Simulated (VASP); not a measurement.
# Ni (Fm-3m) in VASP: single point with PBEsol

Aim: the single point of Ni with PBEsol.

Program: VASP 6.6.1. These are calculated values, not measurements. Logs are shortened: lines on timing, memory, paths and dates and some standing lists are left out, and cuts for length are marked.

**1. The cell of the first run**

Symmetry: Fm-3m, No. 225, cubic system. The conventional cell has a = 3.464 Å, b = 3.464 Å, c = 3.464 Å, α = 90.00°, β = 90.00°, γ = 90.00°. Ni (site symmetry m-3m) has 12 Ni at 2.45 Å within 3.2 Å.

**2. Single point, PBEsol, collinear spin, ferromagnetic start**

Contents of INCAR:

```
SYSTEM = Ni
PREC     = Accurate       ! precision mode
ENCUT    = 600            ! plane-wave cutoff, eV
EDIFF    = 1E-6           ! SCF threshold, eV
ISMEAR   = 0              ! smearing method
SIGMA    = 0.1            ! smearing width, eV
LREAL    = .FALSE.        ! projectors in reciprocal space
LASPH    = .TRUE.         ! aspherical terms in the spheres
NELM     = 200            ! most SCF steps
ALGO     = Normal         ! electronic algorithm
ISIF     = 2              ! what is computed and relaxed
LWAVE    = .FALSE.        ! write WAVECAR
LCHARG   = .TRUE.         ! write CHGCAR
ISPIN    = 2              ! spin polarisation
MAGMOM   = 0.81           ! initial moments
LORBIT   = 11             ! projections on sites
LMAXMIX  = 4              ! l up to which the mixer works
GGA      = PS             ! functional
LELF     = .TRUE.         ! ELF
LVHAR    = .TRUE.       
NBANDS   = 15             ! bands
GGA_COMPAT= .FALSE.
```

Contents of KPOINTS:

```
Automatic mesh
0
G
  20 20 20
  0 0 0
```

Contents of POSCAR:

```
Ni
1.0
    0.0000000000      1.7317591809      1.7317591809
    1.7317591809      0.0000000000      1.7317591809
    1.7317591809      1.7317591809      0.0000000000
Ni
1
Direct
    0.0000000000      0.0000000000      0.0000000000
```

Potentials or basis: VASP PAW PBE potentials, release 64 (Ni).

The run is started by

```sh
$ cat potpaw_PBE.64/Ni/POTCAR > POTCAR
$ mpirun -np 1 vasp_std > vasp.out
```

OUTCAR:

```text
SYSTEM = Ni
   PREC = Accurate
   ENCUT = 600
   EDIFF = 1E-6
   ISMEAR = 0
   LREAL = .FALSE.
   LASPH = .TRUE.
   NELM = 200
   ISIF = 2
   ISPIN = 2
   LORBIT = 11
   GGA = PS

 ion  position               nearest neighbor table
   1  0.000  0.000  0.000-

  LATTYP: Found a face centered cubic cell.
 ALAT       =     3.4635183618

  Lattice vectors:

 A1 = (   0.0000000000,   1.7317591809,   1.7317591809)
 A2 = (   1.7317591809,   0.0000000000,   1.7317591809)
 A3 = (   1.7317591809,   1.7317591809,   0.0000000000)

Analysis of symmetry for initial positions (statically):
=====================================================================
 Subroutine PRICEL returns:
 Original cell was already a primitive cell.

 Routine SETGRP: Setting up the symmetry group for a
 face centered cubic supercell.

 Subroutine GETGRP returns: Found 48 space group operations
 (whereof 48 operations were pure point group operations)
 out of a pool of 48 trial point group operations.

The static configuration has the point symmetry O_h .

Analysis of symmetry for dynamics (positions and initial velocities):
=====================================================================
 Subroutine PRICEL returns:
 Original cell was already a primitive cell.

 Routine SETGRP: Setting up the symmetry group for a
 face centered cubic supercell.

 Subroutine GETGRP returns: Found 48 space group operations
 (whereof 48 operations were pure point group operations)
 out of a pool of 48 trial point group operations.

The dynamic configuration has the point symmetry O_h .

Analysis of structural, dynamic, and magnetic symmetry:
=====================================================================
 Subroutine PRICEL returns:
 Original cell was already a primitive cell.

 Routine SETGRP: Setting up the symmetry group for a
 face centered cubic supercell.

 Subroutine GETGRP returns: Found 48 space group operations
 (whereof 48 operations were pure point group operations)
 out of a pool of 48 trial point group operations.

The overall configuration has the point symmetry O_h .

 Subroutine INISYM returns: Found 48 space group operations
 (whereof 48 operations are pure point group operations),
 and found     1 'primitive' translations

----------------------------------------------------------------------------------------

                                     Primitive cell

  volume of cell :      10.3871

  direct lattice vectors                    reciprocal lattice vectors
     0.000000000  1.731759181  1.731759181    -0.288723747  0.288723747  0.288723747
     1.731759181  0.000000000  1.731759181     0.288723747 -0.288723747  0.288723747
     1.731759181  1.731759181  0.000000000     0.288723747  0.288723747 -0.288723747

  length of vectors
     2.449077320  2.449077320  2.449077320     0.500084200  0.500084200  0.500084200

[... 125 lines left out ...]

  energy without entropy =       -6.13126825  energy(sigma->0) =       -6.13551130

 E-fermi :   9.8585     XC(G=0): -13.7129

 val. band max:        9.8582005456   @ k =  -0.4000   0.2500   0.0000
 cond. band min:       9.8597254181   @ k =   0.4000   0.0000   0.0000
 fundamental gap:      0.0015248725
 Fermi energy:         9.8584766813

 spin component 1

 k-point     1 :       0.0000    0.0000    0.0000
  band No.  band energies     occupation
      1       0.4701      1.00000
      2       7.3093      1.00000
      3       7.3093      1.00000
      4       7.3093      1.00000
      5       8.5585      1.00000
      6       8.5585      1.00000
      7      33.9483      0.00000
      8      38.1520      0.00000
      9      38.1520      0.00000
     10      38.1520      0.00000
     11      41.2300      0.00000
     12      41.2300      0.00000
     13      41.2300      0.00000
     14      44.1447      0.00000
[... 403 lines left out ...]
      4       7.5463      1.00000
      5       8.9259      1.00000
      6       9.2943      1.00000
      7      19.3445      0.00000
      8      32.0171      0.00000
      9      34.5198      0.00000
     10      36.5832      0.00000
     11      38.4774      0.00000
     12      40.3770      0.00000
     13      44.8262      0.00000
     14      51.6737      0.00000
     15      53.0356      0.00000

 [... further k-points ...]

 spin component 2

 k-point     1 :       0.0000    0.0000    0.0000
  band No.  band energies     occupation
      1       0.4614      1.00000
      2       8.0283      1.00000
      3       8.0283      1.00000
      4       8.0283      1.00000
      5       9.1677      1.00000
      6       9.1677      1.00000
      7      33.8414      0.00000
      8      38.1507      0.00000
      9      38.1507      0.00000
     10      38.1507      0.00000
     11      41.3541      0.00000
     12      41.3541      0.00000
     13      41.3541      0.00000
     14      44.0573      0.00000
[... 403 lines left out ...]
      4       8.0776      1.00000
      5       9.6446      0.99876
      6       9.9816      0.04086
      7      19.6034      0.00000
      8      32.0071      0.00000
      9      34.5528      0.00000
     10      36.6948      0.00000
     11      38.5406      0.00000
     12      40.4267      0.00000
     13      44.9190      0.00000
     14      51.7660      0.00000
     15      53.4320      0.00000

 [... further k-points ...]

------------------------ aborting loop because EDIFF is reached ----------------------------------------

  FORCE on cell =-STRESS in cart. coord.  units (eV):
  Direction    XX          YY          ZZ          XY          YZ          ZX
  --------------------------------------------------------------------------------------
  -------------------------------------------------------------------------------------
  Total       -0.0175063     -0.0175063     -0.0175063      0.0000000      0.0000000      0.0000000
  in kB       -2.7003002     -2.7003002     -2.7003002      0.0000000      0.0000000      0.0000000
  external PRESSURE =      -2.7003002 kB  Pullay stress =       0.0000000 kB

 VOLUME and BASIS-vectors are now :
 -----------------------------------------------------------------------------
  energy-cutoff  :      600.00
  volume of cell :       10.39
      direct lattice vectors                 reciprocal lattice vectors
     0.000000000  1.731759181  1.731759181    -0.288723747  0.288723747  0.288723747
     1.731759181  0.000000000  1.731759181     0.288723747 -0.288723747  0.288723747
     1.731759181  1.731759181  0.000000000     0.288723747  0.288723747 -0.288723747

 POSITION                                       TOTAL-FORCE (eV/Angst)
 -----------------------------------------------------------------------------------
      0.00000      0.00000      0.00000        -0.000000     -0.000000      0.000000
 -----------------------------------------------------------------------------------
    total drift:                                0.000000      0.000000      0.000000

  FREE ENERGIE OF THE ION-ELECTRON SYSTEM (eV)
  ---------------------------------------------------
  free  energy   TOTEN  =        -6.1397543541 eV

  energy  without entropy=       -6.1312682496  energy(sigma->0) =       -6.13551130

 total charge

# of ion       s       p       d       tot
------------------------------------------
    1        0.521   0.546   8.333   9.400

 magnetization (x)

# of ion       s       p       d       tot
------------------------------------------
    1       -0.006  -0.024   0.659   0.629
```

stdout:

```text
POSCAR found type information on POSCAR Ni
 POSCAR found :  1 types and       1 ions
 scaLAPACK will be used
 -----------------------------------------------------------------------------
|                                                                             |
|                                                                             |
|     You enforced a specific xc type in the INCAR file but a different       |
|     I HOPE YOU KNOW WHAT YOU ARE DOING!                                     |
|                                                                             |
 -----------------------------------------------------------------------------

 LDA part: xc-table for (Slater+PW92), standard interpolation
 POSCAR, INCAR and KPOINTS ok, starting setup
 FFT: planning ... GRIDC
 FFT: planning ... GRID_SOFT
 FFT: planning ... GRID
 WAVECAR not read
 entering main loop
```

It took 90 s on 1 thread of Intel Xeon (Emerald Rapids), shared host; peak memory 0.19 GiB.

Results:

| Item | Value |
| --- | --- |
| Free energy | -6.1398 eV |
| Pressure | -0.3 GPa |
| Net moment | 0.62 μB per cell |
| Site moments | Ni +0.63 μB |
| Valence electrons inside the program's atomic spheres | Ni 9.40 |

Caveat: the PAW data sets were made with another functional, which shifts forces and pressure a little.
